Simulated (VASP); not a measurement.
Here is a VASP 6.6.1 calculation.

Contents of INCAR:

```
SYSTEM = Zr2Cd
ALGO     = Normal         ! electronic algorithm
EDIFF    = 1E-8           ! SCF threshold, eV
ENCUT    = 520            ! plane-wave cutoff, eV
GGA      = CA             ! functional
ISIF     = 2              ! what is computed and relaxed
ISMEAR   = -1             ! smearing method
LASPH    = .True.         ! aspherical terms in the spheres
LCHARG   = .False.        ! write CHGCAR
LEFG     = .True.       
LREAL    = .False.        ! projectors in reciprocal space
LWAVE    = .False.        ! write WAVECAR
NBANDS   = 25             ! bands
NELM     = 100            ! most SCF steps
PREC     = Accurate       ! precision mode
SIGMA    = 0.05           ! smearing width, eV
```

Contents of KPOINTS:

```
k-points
0
Gamma
  11 11 11
  0 0 0
```

POSCAR

```
Zr2Cd
1.0
    0.0000000000      2.1883400586      6.9998424303
    2.1823217250      0.0000000000      6.9998424303
    2.1823217250      2.1883400586      0.0000000000
Zr Cd
2 1
Direct
    0.1688392900      0.1688392900      0.8311607100
    0.8311607100      0.8311607100      0.1688392900
    0.5000000000      0.5000000000      0.5000000000
```

Potentials or basis: VASP PAW LDA potentials, release 64 (Zr_sv, Cd).

The run is started by

```console
$ cat potpaw_LDA.64/Zr_sv/POTCAR potpaw_LDA.64/Cd/POTCAR > POTCAR
$ mpirun -np 1 vasp_std > vasp.out
```

Task: What does it give for the band gap on the k mesh?

Result: Zero (bands 18 and 19 overlap by 0.47 eV).

Task: Predict the pressure.

Result: -6.3 GPa.

Task: Predict the largest force.

Result: 0.014 eV/Å.

Electric field gradients, principal values (V/Å²):
| atom | least | middle | greatest (by size) |
| --- | --- | --- | --- |
| 1 Zr | 2.707 | 3.395 | -6.103 |
| 2 Zr | 2.707 | 3.395 | -6.103 |
| 3 Cd | 50.839 | 51.206 | -102.046 |

Caveat: the cell stands under tension; without QUAD_EFG the Cq values of the log hold for a quadrupole moment of 1 mb, not for the nuclei.

Run time: the VASP run behind this (3 atoms in its input) took 11 min of wall time on one MPI rank of Intel Xeon 8481C. The host was shared with other jobs.
